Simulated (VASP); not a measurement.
# ZnSnN2 (R-3m) in VASP: settings compared

Aim: see how the results for ZnSnN2 move with the level of theory and the settings. Levels: PBEsol, PBE. Tasks: single point.

All numbers are computed with VASP 6.6.1; they aren't measurements. Logs are shortened: lines on timing, memory, paths and dates and some standing lists are left out, and cuts for length are marked.

### 1 The cell of the first run

It takes space group R-3m (No. 166, trigonal). Conventional cell: a = 3.167 Å, b = 3.167 Å, c = 15.449 Å, α = 90.00°, β = 90.00°, γ = 120.00°. Within 3.0 Å of Zn (site symmetry -3m) lie 6 N at 2.27 Å. Sn (site symmetry -3m) has 6 N at 2.21 Å within 2.9 Å. N (site symmetry 3m) has 3 Sn at 2.21 Å and 3 Zn at 2.27 Å within 2.9 Å.

### 2 Single point, PBEsol

File INCAR:

```
PREC = Accurate ; ENCUT = 600
EDIFF = 1E-6 ; ISMEAR = 0
SIGMA = 0.01 ; LREAL = F
LASPH = T ; NELM = 120
ALGO = Normal ; ISIF = 2
LWAVE = F ; LCHARG = F
GGA = PS ; NBANDS = 26
GGA_COMPAT = F
```

File KPOINTS:

```
Automatic mesh
0
Gamma
  2 2 2
```

File POSCAR:

```
ZnSnN2
1.0
    1.5836871722      0.9143422152      5.1498174729
   -1.5836871722      0.9143422152      5.1498174729
    0.0000000000     -1.8286844304      5.1498174729
Zn Sn N
1 1 2
Direct
    1.0000000000      0.0000000000      0.0000000000
    0.5000000000      0.5000000000      0.5000000000
    0.2464698153      0.2464698153      0.2464698153
    0.7535301847      0.7535301847      0.7535301847
```

Potentials or basis: VASP PAW PBE potentials, release 64 (Zn, Sn_d, N).

Launch:

```
$ cat potpaw_PBE.64/Zn/POTCAR potpaw_PBE.64/Sn_d/POTCAR potpaw_PBE.64/N/POTCAR > POTCAR
$ mpirun -np 1 vasp_std > vasp.out
```

OUTCAR:

```text
PREC = Accurate
   ENCUT = 600
   EDIFF = 1E-6
   ISMEAR = 0
   LREAL = F
   LASPH = T
   NELM = 120
   ISIF = 2
   GGA = PS

 ion  position               nearest neighbor table
   1  0.000  0.000  0.000-   4 2.27   4 2.27   3 2.27   3 2.27   4 2.27   3 2.27   2 3.16   2 3.16
                             2 3.16   2 3.16   2 3.16   2 3.16
   2  0.500  0.500  0.500-   3 2.21   3 2.21   4 2.21   4 2.21   3 2.21   4 2.21   1 3.16   1 3.16
                             1 3.16   1 3.16   1 3.16   1 3.16
   3  0.246  0.246  0.246-   2 2.21   2 2.21   2 2.21   1 2.27   1 2.27   1 2.27
   4  0.754  0.754  0.754-   2 2.21   2 2.21   2 2.21   1 2.27   1 2.27   1 2.27

  LATTYP: Found a trigonal (rhomboedric) cell.
 ALAT       =     5.4648610916
 COS(alpha) =     0.8320381927

  Lattice vectors:

 A1 = (   1.5836871722,   0.9143422152,   5.1498174729)
 A2 = (  -1.5836871722,   0.9143422152,   5.1498174729)
 A3 = (   0.0000000000,  -1.8286844304,   5.1498174729)

Analysis of symmetry for initial positions (statically):
=====================================================================
 Subroutine PRICEL returns:
 Original cell was already a primitive cell.

 Routine SETGRP: Setting up the symmetry group for a
 trigonal (rhombohedral) supercell.

 Subroutine GETGRP returns: Found 12 space group operations
 (whereof 12 operations were pure point group operations)
 out of a pool of 12 trial point group operations.

The static configuration has the point symmetry D_3d.

Analysis of symmetry for dynamics (positions and initial velocities):
=====================================================================
 Subroutine PRICEL returns:
 Original cell was already a primitive cell.

 Routine SETGRP: Setting up the symmetry group for a
 trigonal (rhombohedral) supercell.

 Subroutine GETGRP returns: Found 12 space group operations
 (whereof 12 operations were pure point group operations)
 out of a pool of 12 trial point group operations.

The dynamic configuration has the point symmetry D_3d.

 Subroutine INISYM returns: Found 12 space group operations
 (whereof 12 operations are pure point group operations),
 and found     1 'primitive' translations

----------------------------------------------------------------------------------------

                                     Primitive cell

  volume of cell :      44.7426

  direct lattice vectors                    reciprocal lattice vectors
     1.583687172  0.914342215  5.149817473     0.315718918  0.182280402  0.064727213
    -1.583687172  0.914342215  5.149817473    -0.315718918  0.182280402  0.064727213
     0.000000000 -1.828684430  5.149817473     0.000000000 -0.364560804  0.064727213

  length of vectors
     5.464861092  5.464861092  5.464861092     0.370262329  0.370262329  0.370262329

  position of ions in fractional coordinates (direct lattice)
     0.000000000  0.000000000  0.000000000
     0.500000000  0.500000000  0.500000000
     0.246469815  0.246469815  0.246469815
     0.753530185  0.753530185  0.753530185

  ion indices of the primitive-cell ions
   primitive index   ion index
                 1           1
                 2           2
                 3           3
                 4           4

----------------------------------------------------------------------------------------

 KPOINTS: Automatic mesh

Automatic generation of k-mesh.
 Grid dimensions read from file:
 generate k-points for:    2    2    2

 Generating k-lattice:

  Cartesian coordinates                     Fractional coordinates (reciprocal lattice)
     0.157859459  0.091140201  0.032363607     0.500000000  0.000000000  0.000000000
    -0.157859459  0.091140201  0.032363607     0.000000000  0.500000000  0.000000000
     0.000000000 -0.182280402  0.032363607     0.000000000  0.000000000  0.500000000

  Length of vectors
     0.185131164  0.185131164  0.185131164

  Shift w.r.t. Gamma in fractional coordinates (k-lattice)
     0.000000000  0.000000000  0.000000000

 Subroutine IBZKPT returns following result:
 ===========================================

 Found      4 irreducible k-points:

 Following reciprocal coordinates:
            Coordinates               Weight
  0.000000  0.000000  0.000000      1.000000
  0.500000  0.000000  0.000000      3.000000
  0.500000  0.500000  0.000000      3.000000
  0.500000  0.500000  0.500000      1.000000
   k-points           NKPTS =      4   k-points in BZ     NKDIM =      4   number of bands    NBANDS=     26
   number of dos      NEDOS =    301   number of ions     NIONS =      4
   total plane-waves  NPLWV = 110592
   dimension x,y,z NGX =    48 NGY =   48 NGZ =   48
   dimension x,y,z NGXF=    96 NGYF=   96 NGZF=   96
   ions per type =               1   1   2
   NGX,Y,Z   is equivalent  to a cutoff of  14.60, 14.60, 14.60 a.u.
   NGXF,Y,Z  is equivalent  to a cutoff of  29.20, 29.20, 29.20 a.u.
 SYSTEM =  unknown system
   PREC   = accura    normal or accurate (medium, high low for compatibility)
   ISTART =      0    job   : 0-new  1-cont  2-samecut
   ICHARG =      2    charge: 1-file 2-atom 10-const
   ISPIN  =      1    spin polarized calculation?
   LNONCOLLINEAR =      F non collinear calculations
   LSORBIT =      F    spin-orbit coupling
   LASPH  =      T    aspherical Exc in radial PAW
   ENCUT  =  600.0 eV  44.10 Ry    6.64 a.u.  10.91 10.91 10.91*2*pi/ulx,y,z
   NELM   =    120;   NELMIN=  2; NELMDL= -5     # of ELM steps
   EDIFF  = 0.1E-05   stopping-criterion for ELM
   LREAL  =      F    real-space projection
   EDIFFG = 0.1E-04   stopping-criterion for IOM
   NSW    =      0    number of steps for IOM
   IBRION =     -1    ionic relax: 0-MD 1-quasi-New 2-CG
   NFREE  =      0    steps in history (QN), initial steepest desc. (CG)
   ISIF   =      2    stress and relaxation
   ISYM   =      2    0-nonsym 1-usesym 2-fastsym
   POTIM  = 0.5000    time-step for ionic-motion
   TEBEG  =    0.0;   TEEND  =   0.0 temperature during run
   PSTRESS=    0.0 pullay stress
   NELECT =      36.0000    total number of electrons
   NUPDOWN=      -1.0000    fix difference up-down
   EMIN   =  10.00;   EMAX   =-10.00  energy-range for DOS
   EFERMI =   0.00;   METHOD = LEGACY
   ISMEAR =     0;   SIGMA  =   0.01  broadening in eV -4-tet -1-fermi 0-gaus
   EFERMI_NEDOS =   21; number of points for ismear=-14 and -15
   IALGO  =     38    algorithm
   IMIX   =      4    mixing-type and parameters
     AMIX     =   0.40;   BMIX     =  1.00
     AMIX_MAG =   1.60;   BMIX_MAG =  1.00
  volume/ion in A,a.u.               =      11.19        75.48
  Fermi-wavevector in a.u.,A,eV,Ry     =   1.522656  2.877403 31.544870  2.318483
  Thomas-Fermi vector in A             =   2.631206
   LORBIT       =      0    0 simple, 1 ext, 2 COOP (PROOUT), +10 PAW based schemes
   GGA     = PS    functional components
   LHFCALC =     F    Hartree Fock is set to
   AEXX    =    0.0000 exact exchange contribution
   IVDW    =     0    specifies the selected vdW correction
   LEPSILON=     F    determine dielectric tensor
   LRPA    =     F    only Hartree local field effects (RPA)
 non-spin polarized calculation
 Gauss-broadening in eV      SIGMA  =   0.01
  energy-cutoff  :      600.00
  volume of cell :       44.74
 maximum number of plane-waves:      1508
 NGX is ok and might be reduce to    48
   NGX = 21   NGY = 21   NGZ = 21

 number of electron      35.9999999 magnetization

 Free energy of the ion-electron system (eV)
  ---------------------------------------------------
  ext. energy  EPLUGINS =         0.00000000
  ---------------------------------------------------
  free energy    TOTEN  =       -19.74958044 eV

  energy without entropy =      -19.74958044  energy(sigma->0) =      -19.74958044

 E-fermi :   7.7879     XC(G=0): -12.5077

 val. band max:        7.7114000307   @ k =   0.5000   0.5000   0.0000
 cond. band min:       8.2194389627   @ k =   0.5000   0.5000   0.0000
 fundamental gap:      0.5080389319
 Fermi energy:         7.7878661751

 k-point     1 :       0.0000    0.0000    0.0000
  band No.  band energies     occupation
      1     -13.5548      2.00000
      2     -13.4804      2.00000
      3     -13.4804      2.00000
      4     -13.3402      2.00000
      5     -13.3402      2.00000
      6      -8.9563      2.00000
[... 18 lines left out ...]
     25      21.2710      0.00000
     26      21.2724      0.00000

 k-point     2 :       0.5000    0.0000    0.0000
  band No.  band energies     occupation
      1     -13.7963      2.00000
      2     -13.5348      2.00000
      3     -13.4005      2.00000
      4     -13.3156      2.00000
      5     -13.1821      2.00000
      6      -6.1485      2.00000
[... 18 lines left out ...]
     25      17.7799      0.00000
     26      19.4673      0.00000

 k-point     3 :       0.5000    0.5000    0.0000
  band No.  band energies     occupation
      1     -13.7979      2.00000
      2     -13.5358      2.00000
      3     -13.4005      2.00000
      4     -13.3150      2.00000
      5     -13.1822      2.00000
      6      -6.1507      2.00000
[... 18 lines left out ...]
     25      17.7767      0.00000
     26      20.6081      0.00000

 k-point     4 :       0.5000    0.5000    0.5000
  band No.  band energies     occupation
      1     -13.5529      2.00000
      2     -13.4802      2.00000
      3     -13.4802      2.00000
      4     -13.3397      2.00000
      5     -13.3397      2.00000
      6      -8.4877      2.00000
[... 18 lines left out ...]
     25      19.2531      0.00000
     26      19.2531      0.00000

------------------------ aborting loop because EDIFF is reached ----------------------------------------

  FORCE on cell =-STRESS in cart. coord.  units (eV):
  Direction    XX          YY          ZZ          XY          YZ          ZX
  --------------------------------------------------------------------------------------
  -------------------------------------------------------------------------------------
  Total        1.8896904      1.8896904     -2.4365879      0.0000000      0.0000000      0.0000000
  in kB       67.6674753     67.6674753    -87.2511993      0.0000000      0.0000000      0.0000000
  external PRESSURE =      16.0279171 kB  Pullay stress =       0.0000000 kB

 VOLUME and BASIS-vectors are now :
 -----------------------------------------------------------------------------
  energy-cutoff  :      600.00
  volume of cell :       44.74
      direct lattice vectors                 reciprocal lattice vectors
     1.583687172  0.914342215  5.149817473     0.315718918  0.182280402  0.064727213
    -1.583687172  0.914342215  5.149817473    -0.315718918  0.182280402  0.064727213
     0.000000000 -1.828684430  5.149817473     0.000000000 -0.364560804  0.064727213

 POSITION                                       TOTAL-FORCE (eV/Angst)
 -----------------------------------------------------------------------------------
      0.00000      0.00000      0.00000         0.000000     -0.000000     -0.000000
      0.00000      0.00000      7.72473        -0.000000     -0.000000      0.000000
      0.00000      0.00000      3.80782         0.000000      0.000000     -0.664964
      0.00000      0.00000     11.64163         0.000000     -0.000000      0.664964
 -----------------------------------------------------------------------------------
    total drift:                                0.000000      0.000000     -0.000000

  FREE ENERGIE OF THE ION-ELECTRON SYSTEM (eV)
  ---------------------------------------------------
  free  energy   TOTEN  =       -19.7495804385 eV

  energy  without entropy=      -19.7495804385  energy(sigma->0) =      -19.74958044
```

It used 29 s of CPU time on 1 thread of Intel Xeon 8481C (shared host).

Results:

* Free energy: -19.7496 eV
* Pressure: 1.6 GPa
* Largest force: 0.665 eV/Å
* Band gap on the k mesh: 0.51 eV

Forces in eV/Å, atoms in the order of the input:
```
Zn   0.000  0.000  0.000
Sn   0.000  0.000  0.000
N    0.000  0.000 -0.665
N    0.000  0.000  0.665
```

Caveat: the k points lie up to 1.16 Å⁻¹ apart, too coarse for converged energies, forces and pressures; semilocal functionals underestimate gaps, and a narrow one can read as zero; the PAW data sets were made with another functional, which shifts forces and pressure a little; spin-orbit coupling is left out, which moves the levels of the heavy elements.

### 3 Single point, PBE

File INCAR:

```
ALGO     = Normal         # electronic algorithm
EDIFF    = 1E-6           # SCF threshold, eV
ENCUT    = 600            # plane-wave cutoff, eV
GGA      = PE             # functional
GGA_COMPAT= False        
ISIF     = 2              # what is computed and relaxed
ISMEAR   = 0              # smearing method
LASPH    = True           # aspherical terms in the spheres
LCHARG   = False          # write CHGCAR
LREAL    = False          # projectors in reciprocal space
LWAVE    = False          # write WAVECAR
NBANDS   = 26             # bands
NELM     = 120            # most SCF steps
PREC     = Accurate       # precision mode
SIGMA    = 0.01           # smearing width, eV
```

File KPOINTS:

```
k-points
0
Gamma
  6 6 6
```

POSCAR is that of step 2.

Potentials or basis: VASP PAW PBE potentials, release 64 (Zn, Sn_d, N).

Launch:

```
$ cat potpaw_PBE.64/Zn/POTCAR potpaw_PBE.64/Sn_d/POTCAR potpaw_PBE.64/N/POTCAR > POTCAR
$ mpirun -np 1 vasp_std > vasp.out
```

Run time: 2.1 min. Hardware: 1 thread of Intel Xeon 8481C, shared host; peak memory 0.35 GiB.

Results (log left out):

```
Free energy            : -20.2995 eV
Pressure               : 6.7 GPa
Largest force          : 0.178 eV/Å
Band gap on the k mesh : 0.80 eV (least direct gap 0.84 eV)
```

Forces in eV/Å, atoms in the order of the input:
```
Zn   0.000  0.000  0.000
Sn   0.000  0.000  0.000
N    0.000  0.000  0.178
N    0.000  0.000 -0.178
```

Stress tensor (GPa, compression positive):
```
6.83 0.00 0.00
0.00 6.83 0.00
0.00 0.00 6.55
```

Levels at points of the mesh, in eV from the valence-band top:
| k point | band 16 | band 17 | band 18 | band 19 | band 20 | band 21 |
| --- | --- | --- | --- | --- | --- | --- |
| (0.00, 0.00, 0.00) | -0.76 | -0.13 | -0.13 | 0.80 | 3.52 | 8.23 |
| (0.50, 0.00, 0.00) | -2.56 | -2.07 | -1.27 | 3.17 | 4.26 | 7.04 |
| (0.50, 0.50, 0.00) | -2.78 | -0.05 | 0.00 | 0.84 | 3.73 | 7.65 |
| (0.50, 0.50, 0.50) | -0.58 | -0.53 | -0.53 | 3.23 | 3.86 | 7.80 |

Caveat: the cell stands under pressure; semilocal functionals underestimate gaps, and a narrow one can read as zero; spin-orbit coupling is left out, which moves the levels of the heavy elements. A k mesh can miss the band edges.
